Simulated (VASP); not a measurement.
Input of a VASP 6.6.1 run:

Contents of INCAR:

```
SYSTEM = Lu
ALGO = Normal
EDIFF = 1E-7
ENCUT = 520
GGA = PE
ISIF = 2
ISMEAR = -1
LASPH = .TRUE.
LCHARG = .FALSE.
LREAL = .FALSE.
LWAVE = .FALSE.
NBANDS = 18
NELM = 60
PREC = Accurate
SIGMA = 0.05
```

KPOINTS

```
k-points
0
G
  15 15 15
  0 0 0
```

File POSCAR:

```
Lu
1.0
    0.0000000000      2.4689644329      2.4689644329
    2.4689644329      0.0000000000      2.4689644329
    2.4689644329      2.4689644329      0.0000000000
Lu
1
Direct
    0.0000000000      0.0000000000      0.0000000000
```

Potentials or basis: VASP PAW PBE potentials, release 64 (Lu).

Command:

```sh
$ cat potpaw_PBE.64/Lu/POTCAR > POTCAR
$ mpirun -np 1 vasp_std > vasp.out
```

(1) Estimate the band gap on the k mesh.

(2) Predict the pressure.

Results:

(1) zero (an odd number of electrons rules out a gap without spin polarisation).

(2) -1.4 GPa.

Caveat: spin-orbit coupling is left out, which moves the levels of the heavy elements.

The PBE single point behind this needed 42 s on one MPI rank of AMD EPYC 9R45 (Zen 5). The host was shared with other jobs.
